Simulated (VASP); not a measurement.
Li2Be2C, 10 atoms in the cell. It takes space group P4_2/mmc (No. 131, tetragonal). The conventional cell has a = 4.999 Å, b = 4.999 Å, c = 4.457 Å, α = 90.00°, β = 90.00°, γ = 90.00°. Li (site symmetry m2m) has 1 Li at 1.85 Å and 4 Be at 2.18 to 2.23 Å within 2.5 Å. Be (site symmetry m2m) has 1 Be at 1.97 Å and 4 Li at 2.18 to 2.23 Å within 2.6 Å. C (site symmetry -4m2) has 2 C at 2.23 Å and 8 Li at 2.89 Å and 8 Be at 2.91 Å within 3.0 Å. The cell was generated, and may not be a known phase.

```yaml
Program: VASP 6.6.1
Task: relaxation of cell and atoms
Functional: PBE
Potentials_or_basis: VASP PAW PBE potentials, release 64 (Li_sv, Be, C)
Cutoff: 600 eV
k_mesh: 8 × 8 × 8
Occupations: gaussian, width 0.1 eV
Spin: no spin polarisation
Dipole_correction: no
Further_INCAR_settings: ALGO = Normal; EDIFF = 1e-06; IBRION = 2; EDIFFG = -0.01; NSW = 100; ISIF = 3
```

Potentials or basis: VASP PAW PBE potentials, release 64 (Li_sv, Be, C).

Command:

```console
$ cat potpaw_PBE.64/Li_sv/POTCAR potpaw_PBE.64/Be/POTCAR potpaw_PBE.64/C/POTCAR > POTCAR
$ mpirun -np 1 vasp_std > vasp.out
```

Hardware: 1 thread of Intel(R) Xeon(R) Platinum 8259CL CPU @ 2.50GHz (Skylake/Cascade Lake), with other jobs on the host.

**Question.** How long does it take, and how much memory?

**Answer.** Run time: 7.4 min on 1 thread of Intel(R) Xeon(R) Platinum 8259CL CPU @ 2.50GHz (Skylake/Cascade Lake), with other jobs on the host, peak memory 0.35 GiB. Counts: scf iterations 30, k points 75, ion steps 4.
